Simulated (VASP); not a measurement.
# SiO2 (P3_221) in VASP: further runs

SiO2 is run at these levels: PBEsol; tasks: single point.

All numbers are computed with VASP 6.6.1; they aren't measurements. Logs are shortened: lines on timing, memory, paths and dates and some standing lists are left out, and cuts for length are marked.

## Step 1: The cell of the first run

The structure is trigonal, space group P3_221 (No. 154). The conventional cell has a = 5.080 Å, b = 5.080 Å, c = 5.559 Å, α = 90.00°, β = 90.00°, γ = 120.00°. Si (site symmetry 2) has 4 O at 1.62 Å within 2.2 Å. Within 2.2 Å of O (site symmetry 1) lie 2 Si at 1.62 Å.

## Step 2: Single point, PBEsol (mode 1 (-64.3 1/cm) frozen in, largest displacement +0.065 Å)

INCAR reads:

```
SYSTEM = SiO2
  PREC = Accurate
  ENCUT = 600
  EDIFF = 1E-6
  ISMEAR = 0
  SIGMA = 0.05
  LREAL = .FALSE.
  LASPH = .TRUE.
  NELM = 120
  ALGO = Normal
  ISIF = 2
  LWAVE = .FALSE.
  LCHARG = .FALSE.
  GGA = PS
  NBANDS = 34
  GGA_COMPAT = .FALSE.
```

KPOINTS reads:

```
Automatic mesh
0
G
  6 6 4
  0 0 0
```

POSCAR reads:

```
SiO2
1.0
    5.0797170108      0.0000000000      0.0000000000
   -2.5398585054      4.3991639754      0.0000000000
    0.0000000000      0.0000000000      5.5590141059
Si O
3 6
Direct
    0.4955465150      0.0000000000      0.0000000000
    0.5044534850      0.5044534850      0.3333333333
    0.0000000000      0.4955465150      0.6666666667
    0.4154623971      0.2172684433      0.1588711907
    0.2172684433      0.4154623971      0.5077954760
    0.7827315567      0.1981939537      0.8255378573
    0.5845376029      0.8018060463      0.1744621427
    0.8018060463      0.5845376029      0.4922045240
    0.1981939537      0.7827315567      0.8411288093
```

Potentials or basis: VASP PAW PBE potentials, release 64 (Si, O).

Run with:

```console
cat potpaw_PBE.64/Si/POTCAR potpaw_PBE.64/O/POTCAR > POTCAR
mpirun -np 1 vasp_std > vasp.out
```

OUTCAR:

```text
SYSTEM = SiO2
   PREC = Accurate
   ENCUT = 600
   EDIFF = 1E-6
   ISMEAR = 0
   LREAL = .FALSE.
   LASPH = .TRUE.
   NELM = 120
   ISIF = 2
   GGA = PS

 ion  position               nearest neighbor table
   1  0.496  0.000  0.000-   4 1.62   9 1.62   7 1.62   6 1.62   3 3.14   2 3.14   2 3.14   3 3.14

   2  0.504  0.504  0.333-   7 1.62   8 1.62   4 1.62   5 1.62   1 3.14   1 3.14   3 3.14   3 3.14

   3  0.000  0.496  0.667-   5 1.62   6 1.62   9 1.62   8 1.62   1 3.14   1 3.14   2 3.14   2 3.14

   4  0.415  0.217  0.159-   1 1.62   2 1.62
   5  0.217  0.415  0.508-   3 1.62   2 1.62
   6  0.783  0.198  0.826-   3 1.62   1 1.62
   7  0.585  0.802  0.174-   2 1.62   1 1.62
   8  0.802  0.585  0.492-   2 1.62   3 1.62
   9  0.198  0.783  0.841-   1 1.62   3 1.62

  LATTYP: Found a hexagonal cell.
 ALAT       =     5.0797170108
 C/A-ratio  =     1.0943550781

  Lattice vectors:

 A1 = (   5.0797170108,   0.0000000000,   0.0000000000)
 A2 = (  -2.5398585054,   4.3991639754,   0.0000000000)
 A3 = (   0.0000000000,   0.0000000000,   5.5590141059)

Analysis of symmetry for initial positions (statically):
=====================================================================
 Subroutine PRICEL returns:
 Original cell was already a primitive cell.

 Routine SETGRP: Setting up the symmetry group for a
 hexagonal supercell.

 Subroutine GETGRP returns: Found  6 space group operations
 (whereof  2 operations were pure point group operations)
 out of a pool of 24 trial point group operations.

The static configuration has the point symmetry C_2 .
 The point group associated with its full space group is D_3 .

Analysis of symmetry for dynamics (positions and initial velocities):
=====================================================================
 Subroutine PRICEL returns:
 Original cell was already a primitive cell.

 Routine SETGRP: Setting up the symmetry group for a
 hexagonal supercell.

 Subroutine GETGRP returns: Found  6 space group operations
 (whereof  2 operations were pure point group operations)
 out of a pool of 24 trial point group operations.

The dynamic configuration has the point symmetry C_2 .
 The point group associated with its full space group is D_3 .

 Subroutine INISYM returns: Found  6 space group operations
 (whereof  2 operations are pure point group operations),
 and found     1 'primitive' translations

----------------------------------------------------------------------------------------

                                     Primitive cell

  volume of cell :     124.2246

  direct lattice vectors                    reciprocal lattice vectors
     5.079717011  0.000000000  0.000000000     0.196861360  0.113657959  0.000000000
    -2.539858505  4.399163975  0.000000000     0.000000000  0.227315919  0.000000000
     0.000000000  0.000000000  5.559014106     0.000000000  0.000000000  0.179888013

  length of vectors
     5.079717011  5.079717011  5.559014106     0.227315919  0.227315919  0.179888013

  position of ions in fractional coordinates (direct lattice)
     0.495546515  0.000000000  0.000000000
     0.504453485  0.504453485  0.333333333
     0.000000000  0.495546515  0.666666667
     0.415462397  0.217268443  0.158871191
     0.217268443  0.415462397  0.507795476
     0.782731557  0.198193954  0.825537857
     0.584537603  0.801806046  0.174462143
     0.801806046  0.584537603  0.492204524
     0.198193954  0.782731557  0.841128809

  ion indices of the primitive-cell ions
   primitive index   ion index
                 1           1
                 2           2
                 3           3
                 4           4
                 5           5
                 6           6
                 7           7
                 8           8
                 9           9

----------------------------------------------------------------------------------------

 KPOINTS: Automatic mesh

Automatic generation of k-mesh.
 Grid dimensions read from file:
 generate k-points for:    6    6    4

 Generating k-lattice:

  Cartesian coordinates                     Fractional coordinates (reciprocal lattice)
     0.032810227  0.018942993  0.000000000     0.166666667  0.000000000  0.000000000
     0.000000000  0.037885986  0.000000000     0.000000000  0.166666667  0.000000000
     0.000000000  0.000000000  0.044972003     0.000000000  0.000000000  0.250000000

  Length of vectors
     0.037885986  0.037885986  0.044972003

  Shift w.r.t. Gamma in fractional coordinates (k-lattice)
     0.000000000  0.000000000  0.000000000

 Subroutine IBZKPT returns following result:
 ===========================================

 Found     24 irreducible k-points:

 Following reciprocal coordinates:
            Coordinates               Weight
  0.000000  0.000000  0.000000      1.000000
  0.166667  0.000000  0.000000      6.000000
  0.333333 -0.000000  0.000000      6.000000
  0.500000 -0.000000  0.000000      3.000000
[... 67 lines left out ...]
  ---------------------------------------------------
  free energy    TOTEN  =       -73.98533047 eV

  energy without entropy =      -73.98533047  energy(sigma->0) =      -73.98533047

 E-fermi :   0.6603     XC(G=0):  -8.8627

 val. band max:        0.3634868079   @ k =   0.5000  -0.0000   0.0000
 cond. band min:       5.9113867356   @ k =   0.0000   0.0000   0.0000
 fundamental gap:      5.5478999277
 Fermi energy:         0.6602829122

 k-point     1 :       0.0000    0.0000    0.0000
  band No.  band energies     occupation
      1     -18.9222      2.00000
      2     -17.4673      2.00000
      3     -17.4673      2.00000
      4     -16.8621      2.00000
      5     -16.8295      2.00000
      6     -16.8295      2.00000
[... 26 lines left out ...]
     33      13.2440      0.00000
     34      13.2447      0.00000

 k-point     2 :       0.1667    0.0000    0.0000
  band No.  band energies     occupation
      1     -18.8483      2.00000
      2     -17.5694      2.00000
      3     -17.4631      2.00000
      4     -16.8618      2.00000
      5     -16.8384      2.00000
      6     -16.8343      2.00000
[... 26 lines left out ...]
     33      12.9885      0.00000
     34      13.3622      0.00000

 k-point     3 :       0.3333   -0.0000    0.0000
  band No.  band energies     occupation
      1     -18.6495      2.00000
      2     -17.8280      2.00000
      3     -17.4543      2.00000
      4     -16.8605      2.00000
      5     -16.8513      2.00000
      6     -16.8442      2.00000
[... 26 lines left out ...]
     33      12.4050      0.00000
     34      12.7319      0.00000

 k-point     4 :       0.5000   -0.0000    0.0000
  band No.  band energies     occupation
      1     -18.4771      2.00000
      2     -18.0310      2.00000
      3     -17.4499      2.00000
      4     -16.8594      2.00000
      5     -16.8561      2.00000
      6     -16.8494      2.00000
[... 26 lines left out ...]
     33      12.0676      0.00000
     34      12.2219      0.00000

 k-point     5 :       0.1667    0.1667    0.0000
  band No.  band energies     occupation
      1     -18.7096      2.00000
      2     -17.7473      2.00000
      3     -17.4639      2.00000
      4     -16.8608      2.00000
      5     -16.8495      2.00000
      6     -16.8388      2.00000
[... 621 lines left out ...]
 k-point    22 :       0.1667    0.1667    0.5000
  band No.  band energies     occupation
      1     -18.4576      2.00000
      2     -18.2654      2.00000
      3     -17.1942      2.00000
      4     -16.8573      2.00000
      5     -16.8533      2.00000
      6     -16.8309      2.00000
[... 26 lines left out ...]
     33      11.9263      0.00000
     34      12.3737      0.00000

 k-point    23 :       0.3333    0.1667    0.5000
  band No.  band energies     occupation
      1     -18.4363      2.00000
      2     -18.0234      2.00000
      3     -17.5063      2.00000
      4     -16.8710      2.00000
      5     -16.8603      2.00000
      6     -16.8423      2.00000
[... 26 lines left out ...]
     33      11.4889      0.00000
     34      11.7922      0.00000

 k-point    24 :       0.3333    0.3333    0.5000
  band No.  band energies     occupation
      1     -18.4270      2.00000
      2     -17.7750      2.00000
      3     -17.7750      2.00000
      4     -16.8758      2.00000
      5     -16.8567      2.00000
      6     -16.8567      2.00000
[... 26 lines left out ...]
     33      11.6717      0.00000
     34      11.7222      0.00000

------------------------ aborting loop because EDIFF is reached ----------------------------------------

  FORCE on cell =-STRESS in cart. coord.  units (eV):
  Direction    XX          YY          ZZ          XY          YZ          ZX
  --------------------------------------------------------------------------------------
  -------------------------------------------------------------------------------------
  Total       -0.0241148     -0.0241148      0.0174524     -0.0000000      0.0000000      0.0000000
  in kB       -0.3110188     -0.3110188      0.2250909     -0.0000000      0.0000000      0.0000000
  external PRESSURE =      -0.1323156 kB  Pullay stress =       0.0000000 kB

 VOLUME and BASIS-vectors are now :
 -----------------------------------------------------------------------------
  energy-cutoff  :      600.00
  volume of cell :      124.22
      direct lattice vectors                 reciprocal lattice vectors
     5.079717011  0.000000000  0.000000000     0.196861360  0.113657959  0.000000000
    -2.539858505  4.399163975  0.000000000     0.000000000  0.227315919  0.000000000
     0.000000000  0.000000000  5.559014106     0.000000000  0.000000000  0.179888013

 POSITION                                       TOTAL-FORCE (eV/Angst)
 -----------------------------------------------------------------------------------
      2.51724      0.00000      0.00000        -0.011120      0.000000      0.000000
      1.28124      2.21917      1.85300         0.005560      0.009630      0.000000
     -1.25862      2.17999      3.70601         0.005560     -0.009630     -0.000000
      1.55860      0.95580      0.88317         0.002784      0.015741     -0.008877
      0.04845      1.82769      2.82284         0.012240      0.010282      0.008877
      3.47267      0.87189      4.58918        -0.015025     -0.005459     -0.008877
      0.93281      3.52728      0.96984        -0.015025      0.005459      0.008877
      2.58831      2.57148      2.73617         0.012240     -0.010282     -0.008877
     -0.98126      3.44336      4.67585         0.002784     -0.015741      0.008877
 -----------------------------------------------------------------------------------
    total drift:                                0.000001      0.000002      0.000000

  FREE ENERGIE OF THE ION-ELECTRON SYSTEM (eV)
  ---------------------------------------------------
  free  energy   TOTEN  =       -73.9853304749 eV

  energy  without entropy=      -73.9853304749  energy(sigma->0) =      -73.98533047
```

Run time: 2.2 min. Hardware: 1 thread of Intel Xeon 6975P-C, shared host; peak memory 0.32 GiB.

Results:

| Property | Result |
| --- | --- |
| Free energy | -73.9853 eV |
| Pressure | 0.0 GPa |
| Largest force | 0.018 eV/Å |
| Band gap on the k mesh | 5.55 eV, indirect (least direct gap 5.74 eV) |

Forces in eV/Å, atoms in the order of the input:
```
Si  -0.011  0.000  0.000
Si   0.006  0.010  0.000
Si   0.006 -0.010  0.000
O    0.003  0.016 -0.009
O    0.012  0.010  0.009
O   -0.015 -0.005 -0.009
O   -0.015  0.005  0.009
O    0.012 -0.010 -0.009
O    0.003 -0.016  0.009
```

Levels at points of the mesh, in eV from the valence-band top:
| k point | band 20 | band 21 | band 22 | band 23 | band 24 | band 25 | band 26 | band 27 | band 28 | band 29 |
| --- | --- | --- | --- | --- | --- | --- | --- | --- | --- | --- |
| (0.00, 0.00, 0.00) | -0.98 | -0.98 | -0.45 | -0.45 | -0.20 | 5.55 | 8.80 | 8.80 | 9.05 | 9.05 |
| (0.50, 0.00, 0.00) | -1.17 | -1.14 | -0.97 | -0.34 | 0.00 | 7.58 | 8.43 | 9.44 | 9.49 | 9.54 |
| (0.00, 0.00, 0.50) | -1.81 | -1.15 | -0.28 | -0.01 | -0.01 | 7.38 | 7.38 | 8.32 | 9.61 | 9.61 |
| (0.50, 0.00, 0.50) | -1.30 | -0.91 | -0.72 | -0.69 | -0.33 | 8.36 | 8.91 | 9.14 | 9.29 | 9.69 |

Caveat: the cell differs from its parent crystal (mode 1 (-64.3 1/cm) frozen in, largest displacement +0.065 Å); the PAW data sets were made with another functional, which shifts forces and pressure a little.

## Step 3: Single point, PBEsol (mode 1 (-64.3 1/cm) frozen in, largest displacement +0.098 Å)

INCAR reads:

```
SYSTEM = SiO2
PREC = Accurate
ENCUT = 600
EDIFF = 1E-6
ISMEAR = 0
SIGMA = 0.05
LREAL = .False.
LASPH = .True.
NELM = 120
ALGO = Normal
ISIF = 2
LWAVE = .False.
LCHARG = .False.
GGA = PS
NBANDS = 34
GGA_COMPAT = .False.
```

KPOINTS reads:

```
regular mesh
0
Gamma
  6 6 4
  0 0 0
```

POSCAR reads:

```
SiO2
1.0
    5.0797170108      0.0000000000      0.0000000000
   -2.5398585054      4.3991639754      0.0000000000
    0.0000000000      0.0000000000      5.5590141059
Si O
3 6
Direct
    0.4933197724      0.0000000000      0.0000000000
    0.5066802276      0.5066802276      0.3333333333
    0.0000000000      0.4933197724      0.6666666667
    0.4154623971      0.2220370657      0.1549734527
    0.2220370657      0.4154623971      0.5116932140
    0.7779629343      0.1934253313      0.8216401193
    0.5845376029      0.8065746687      0.1783598807
    0.8065746687      0.5845376029      0.4883067860
    0.1934253313      0.7779629343      0.8450265473
```

Potentials or basis: VASP PAW PBE potentials, release 64 (Si, O).

Run with:

```console
cat potpaw_PBE.64/Si/POTCAR potpaw_PBE.64/O/POTCAR > POTCAR
mpirun -np 1 vasp_std > vasp.out
```

Run time: 2.4 min. Hardware: 1 thread of Intel Xeon 6975P-C, shared host; peak memory 0.31 GiB.

Results (log left out):

- Free energy: -73.9889 eV
- Pressure: -0.4 GPa
- Largest force: 0.030 eV/Å
- Band gap on the k mesh: 5.54 eV, indirect (least direct gap 5.75 eV)

Forces in eV/Å, atoms in the order of the input:
```
Si  -0.016  0.000  0.000
Si   0.008  0.014  0.000
Si   0.008 -0.014  0.000
O    0.015  0.024 -0.009
O    0.014  0.025  0.009
O   -0.028  0.000 -0.009
O   -0.028  0.000  0.009
O    0.014 -0.025 -0.009
O    0.015 -0.024  0.009
```

Levels at points of the mesh, in eV from the valence-band top:
| k point | band 20 | band 21 | band 22 | band 23 | band 24 | band 25 | band 26 | band 27 | band 28 | band 29 |
| --- | --- | --- | --- | --- | --- | --- | --- | --- | --- | --- |
| (0.00, 0.00, 0.00) | -0.98 | -0.98 | -0.45 | -0.45 | -0.21 | 5.54 | 8.81 | 8.81 | 9.04 | 9.04 |
| (0.50, 0.00, 0.00) | -1.16 | -1.13 | -0.96 | -0.33 | 0.00 | 7.58 | 8.42 | 9.41 | 9.48 | 9.56 |
| (0.00, 0.00, 0.50) | -1.79 | -1.15 | -0.27 | -0.01 | -0.01 | 7.38 | 7.38 | 8.33 | 9.59 | 9.59 |
| (0.50, 0.00, 0.50) | -1.29 | -0.90 | -0.71 | -0.69 | -0.32 | 8.33 | 8.89 | 9.14 | 9.30 | 9.70 |

Caveat: the cell differs from its parent crystal (mode 1 (-64.3 1/cm) frozen in, largest displacement +0.098 Å); the PAW data sets were made with another functional, which shifts forces and pressure a little.

## Step 4: Single point, PBEsol (mode 1 (-64.3 1/cm) frozen in, largest displacement +0.033 Å)

INCAR reads:

```
ALGO     = Normal         # electronic algorithm
EDIFF    = 1E-6           # SCF threshold, eV
ENCUT    = 600            # plane-wave cutoff, eV
GGA      = PS             # functional
GGA_COMPAT= F            
ISIF     = 2              # what is computed and relaxed
ISMEAR   = 0              # smearing method
LASPH    = T              # aspherical terms in the spheres
LCHARG   = F              # write CHGCAR
LREAL    = F              # projectors in reciprocal space
LWAVE    = F              # write WAVECAR
NBANDS   = 34             # bands
NELM     = 120            # most SCF steps
PREC     = Accurate       # precision mode
SIGMA    = 0.05           # smearing width, eV
```

KPOINTS reads:

```
k-points
0
Gamma
  6 6 4
```

POSCAR reads:

```
SiO2
1.0
    5.0797170108      0.0000000000      0.0000000000
   -2.5398585054      4.3991639754      0.0000000000
    0.0000000000      0.0000000000      5.5590141059
Si O
3 6
Direct
    0.4977732575      0.0000000000      0.0000000000
    0.5022267425      0.5022267425      0.3333333333
    0.0000000000      0.4977732575      0.6666666667
    0.4154623971      0.2124998209      0.1627689287
    0.2124998209      0.4154623971      0.5038977380
    0.7875001791      0.2029625761      0.8294355953
    0.5845376029      0.7970374239      0.1705644047
    0.7970374239      0.5845376029      0.4961022620
    0.2029625761      0.7875001791      0.8372310713
```

Run with:

```console
cat potpaw_PBE.64/Si/POTCAR potpaw_PBE.64/O/POTCAR > POTCAR
mpirun -np 1 vasp_std > vasp.out
```

Wall time 2.5 min (1 thread of Intel Xeon 6975P-C, shared host); peak memory 0.32 GiB.

It converged, with:

| Item | Value |
| --- | --- |
| Free energy | -73.9827 eV |
| Pressure | 0.2 GPa |
| Largest force | 0.008 eV/Å |
| Band gap on the k mesh | 5.55 eV, indirect (least direct gap 5.74 eV) |

Forces in eV/Å, atoms in the order of the input:
```
Si  -0.006  0.000  0.000
Si   0.003  0.005  0.000
Si   0.003 -0.005  0.000
O   -0.002  0.006 -0.005
O    0.006  0.001  0.005
O   -0.004 -0.005 -0.005
O   -0.004  0.005  0.005
O    0.006 -0.001 -0.005
O   -0.002 -0.006  0.005
```

Levels at points of the mesh, in eV from the valence-band top:
```csv
k point,band 20,band 21,band 22,band 23,band 24,band 25,band 26,band 27,band 28,band 29
"(0.00, 0.00, 0.00)",-0.99,-0.99,-0.46,-0.46,-0.19,5.55,8.80,8.80,9.06,9.06
"(0.50, 0.00, 0.00)",-1.17,-1.14,-0.98,-0.34,0.00,7.58,8.43,9.46,9.49,9.51
"(0.00, 0.00, 0.50)",-1.82,-1.16,-0.28,0.00,0.00,7.38,7.38,8.31,9.62,9.62
"(0.50, 0.00, 0.50)",-1.31,-0.91,-0.72,-0.69,-0.34,8.37,8.93,9.14,9.29,9.68
```

Caveat: the cell differs from its parent crystal (mode 1 (-64.3 1/cm) frozen in, largest displacement +0.033 Å); the PAW data sets were made with another functional, which shifts forces and pressure a little. A k mesh can miss the band edges.
